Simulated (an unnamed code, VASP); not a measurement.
BaF2 in VASP and in the unnamed code

```
CELL_PARAMETERS angstrom
0.00000 3.06889 3.06889
3.06889 0.00000 3.06889
3.06889 3.06889 0.00000
ATOMIC_POSITIONS crystal
Ba 0.00000 0.00000 0.00000
F 0.25000 0.25000 0.25000
F 0.75000 0.75000 0.75000
```

Alike in both runs: functional PBEsol; k mesh 12 × 12 × 12; occupations fermi-dirac, width 0.1 eV; no spin polarisation.

The unnamed code relaxed the structure, and its values are those at the end. VASP's run is a single point on that final structure, the one shown.

```csv
,VASP,unnamed code
version,VASP 6.6.1,unnamed code
potentials or method,"VASP PAW PBE potentials, release 64 (Ba_sv, F)","PAW with the unnamed code's default frozen-core files, scalar-relativistic"
plane-wave cutoff (eV),600,420
valence electrons in the cell,24,24
```

|  | VASP | unnamed code | unnamed code less VASP |
| --- | --- | --- | --- |
| gap on the k mesh at the Fermi level (eV) | 6.75 | 6.83 | +0.077 |
| pressure (GPa) | 1.2 | 0.0 | -1.21 |

VASP's potentials were made for PBE, not for PBEsol.

Neither program's run includes spin-orbit coupling.

How long it took:

|  | VASP | unnamed code |
| --- | --- | --- |
| wall time | not given | 17 s |
| run on | 1 core | 1 thread |
| processor | Intel Xeon 6975P-C (Granite Rapids) | Intel Xeon Platinum 8488C (Sapphire Rapids) |
| launch command | `mpirun -np 1 vasp_std > vasp.out` | `dft run input.yaml --threads 1 --pin off --max-ram 3072MiB --backend cpu --events-out ev --progress --plain --runs-dir out` |

Each time is that of a single run on a host shared with other jobs, which can slow it. The unnamed code's time covers its whole relaxation, of 7 steps. The unnamed code was a development build. These times show the scale of the cost.
